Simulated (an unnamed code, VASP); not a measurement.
## Al2GaP3 in VASP and in the unnamed code

```
CELL_PARAMETERS angstrom
-1.93433 5.80283 2.73462
1.93433 -5.80283 2.73462
1.93433 5.80283 -2.73462
ATOMIC_POSITIONS crystal
Al 0.66657 0.99995 0.66661
Al 0.33334 0.99995 0.33339
P 0.41649 0.24998 0.16651
P 0.08346 0.24998 0.83349
P 0.75020 0.25020 0.50000
Ga 0.99995 0.99995 0.00000
```

Alike in both runs: task single point; functional HSE06; k mesh 4 × 4 × 4; no spin polarisation.

```csv
,VASP,unnamed code
version,VASP 6.6.1,unnamed code
potentials or method,"VASP PAW PBE potentials, release 64 (Al, P, Ga_d)","plane waves, PAW"
plane-wave cutoff (eV),520,420
occupations,"gaussian, width 0.01 eV",fixed
valence electrons in the cell,34,34
```

```tsv
	VASP	unnamed code	unnamed code less VASP
gap on the k mesh at the Fermi level (eV)	2.28	2.28	-0.003
pressure (GPa)	0.0	0.2	+0.22
rms of the force components (eV/Å)	0.020	0.020	-0.0007
```

The unnamed code's warnings: stress exchange threshold loose, stress scf threshold loose.

The k mesh is coarse, so the values compare programs but aren't converged.

How long it took:

|  | VASP | unnamed code |
| --- | --- | --- |
| wall time | not given | 62 s |
| run on | 2 cores (one MPI rank each) | 4 threads |
| processor | Intel Xeon Platinum 8488C (Sapphire Rapids) | Intel Xeon Platinum 8488C (Sapphire Rapids) |
| launch command | `mpirun -np 2 vasp_std > vasp.out` | `dft run input.yaml --threads 4 --pin off --max-ram 6451MiB --backend cpu --events-out ev --progress --plain --runs-dir out` |

Each run was timed once on a host shared with other jobs, which can slow it. A time includes anything else that the run computed. The unnamed code was a development build. These times show the scale of the cost.
